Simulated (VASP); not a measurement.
Wanted: the native input for a VASP 6.6.1 run.

```
Task                   : single point
Functional             : PBE
Potentials or basis    : VASP PAW PBE potentials, release 64 (Co, O)
Cutoff                 : 600 eV
k mesh                 : 9 × 9 × 9
Occupations            : fermi-dirac, width 0.1 eV
Spin                   : collinear spin, ferromagnetic start
Starting moments       : [1.8, 0.0] μB
Dipole correction      : no
Further INCAR settings : ALGO = Normal; EDIFF = 1e-06; NBANDS = 18
```

The structure of CoO lies in POSCAR:

```
CoO
1.0
    1.5054695400      0.8691832500      2.4399269100
   -1.5054695400      0.8691832500      2.4399269100
    0.0000000000     -1.7383664900      2.4399269100
Co O
1 1
Direct
    0.0000000000      0.0000000000      0.0000000000
    0.4999999984      0.4999999984      0.5000000012
```

One way to write it, as run:

INCAR

```
ALGO     = Normal         # electronic algorithm
EDIFF    = 1E-6           # SCF threshold, eV
ENCUT    = 600            # plane-wave cutoff, eV
GGA      = PE             # functional
GGA_COMPAT= F            
ISIF     = 2              # what is computed and relaxed
ISMEAR   = -1             # smearing method
ISPIN    = 2              # spin polarisation
LASPH    = T              # aspherical terms in the spheres
LCHARG   = F              # write CHGCAR
LMAXMIX  = 4              # l up to which the mixer works
LORBIT   = 11             # projections on sites
LREAL    = F              # projectors in reciprocal space
LWAVE    = F              # write WAVECAR
MAGMOM   = 1.8 0          # initial moments
NBANDS   = 18             # bands
NELM     = 200            # most SCF steps
PREC     = Accurate       # precision mode
SIGMA    = 0.1            # smearing width, eV
```

KPOINTS

```
k-points
0
Gamma
  9 9 9
```

Potentials or basis: VASP PAW PBE potentials, release 64 (Co, O).

The run is started by

```bash
$ cat potpaw_PBE.64/Co/POTCAR potpaw_PBE.64/O/POTCAR > POTCAR
$ mpirun -np 1 vasp_std > vasp.out
```

Results of the run:

```yaml
Pressure: -0.8 GPa
Net_moment: 2.82 μB per cell
Site_moments: Co +2.50; O +0.27 μB
Valence_electrons_inside_the_program's_atomic_spheres: Co 7.81; O 4.98
```

Caveat: a cell with one magnetic atom can't hold antiferromagnetic order, which such compounds often take.

It took 88 s on 1 thread of Intel Xeon 8481C, with other jobs on the host, peak memory 0.19 GiB.
